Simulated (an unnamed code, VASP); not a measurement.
## Two plane-wave programs on C

```
C
1.0
     2.48361    0.00000    0.00000
    -1.24180    2.15087    0.00000
     0.00000    0.00000    4.13649
C
4
Cartesian
  0.0000 1.4339 -0.0007
  1.2418 0.7170 2.0675
  0.0000 1.4339 1.5478
  1.2418 0.7170 3.6160
```

Alike in both runs: functional LDA; k mesh 9 × 9 × 6; occupations gaussian, width 0.1 eV; no spin polarisation.

The unnamed code relaxed the structure, and its values are those at the end. VASP's run is a single point on that final structure, the one shown.

```csv
,VASP,unnamed code
version,VASP 6.6.1,unnamed code
potentials or method,"VASP PAW LDA potentials, release 64 (C), cutoff 520 eV","scalar-relativistic, plane waves, PAW"
valence electrons in the cell,16,16
```

The unnamed code gave:

* gap on the k mesh at the Fermi level (eV): 3.03
* least direct gap on the mesh (eV): 4.97
* pressure (GPa): -0.3
* rms of the force components (eV/Å): 0.000

Estimate VASP's values.

gap on the k mesh at the Fermi level (eV): 3.01; least direct gap on the mesh (eV): 4.97; pressure (GPa): 1.5; rms of the force components (eV/Å): 0.003.

LDA's correlation is that of Perdew and Zunger in VASP and of Perdew and Wang (1992) in the unnamed code.

Cost of the runs:

|  | unnamed code | VASP |
| --- | --- | --- |
| wall time | 1.1 s | not given |
| run on | 4 threads | 1 core |
| processor | Intel Xeon 6975P-C (Granite Rapids) | Intel Xeon 8259CL |
| launch command | `dft run input.yaml --threads 4 --pin off --max-ram 10240MiB --backend cpu --events-out ev --progress --plain --runs-dir out` | `mpirun -np 1 vasp_std > vasp.out` |

Each run was timed once on a shared host, so it is rough. The unnamed code's time covers its whole relaxation, of 6 steps. The unnamed code was a development build. These times show the scale of the cost.
